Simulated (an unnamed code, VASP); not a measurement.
**Ge: VASP beside the unnamed code**

```
Ge
1.0
     4.10082    0.00000    0.00000
    -2.05041    3.55141    0.00000
     0.00000    0.00000    5.74940
Ge
4
Direct
  0.00000 0.00000 0.07115
  0.00000 0.00000 0.57115
  0.33333 0.66667 0.82115
  0.66667 0.33333 0.32115
```

Change from the starting cell: strain +0.080 along x and y, -0.080 along z, atoms carried along.

Alike in both runs: task single point; functional PBEsol; k mesh 12 × 12 × 8; occupations gaussian, width 0.15 eV; no spin polarisation.

|  | VASP | unnamed code |
| --- | --- | --- |
| version | VASP 6.6.1 | unnamed code |
| potentials or method | VASP PAW PBE potentials, release 64 (Ge_d) | scalar-relativistic, plane waves, PAW |
| plane-wave cutoff (eV) | 520 | 420 |
| valence electrons in the cell | 56 | 56 |

```csv
,VASP,unnamed code,unnamed code less VASP
gap on the k mesh at the Fermi level (eV),none,none,-
pressure (GPa),-2.2,-2.2,-0.02
"traceless stress, the component that is largest in VASP (GPa)",2.53,2.52,-0.015
```

VASP's potentials were made for PBE, not for PBEsol. A gap of «none» marks a metal or a gap that the smearing closes.

Time and hardware:

|  | VASP | unnamed code |
| --- | --- | --- |
| wall time | not given | 4.7 s |
| run on | 1 core | 2 threads |
| processor | Intel Xeon 6975P-C (Granite Rapids) | Intel Xeon Platinum 8488C (Sapphire Rapids) |
| launch command | `mpirun -np 1 vasp_std > vasp.out` | `dft run input.yaml --threads 2 --pin off --max-ram 5120MiB --backend cpu --events-out ev --progress --plain --runs-dir out` |

Each run was timed once on a shared host, so it is rough. A run may also have computed things that aren't shown. The unnamed code was a development build.
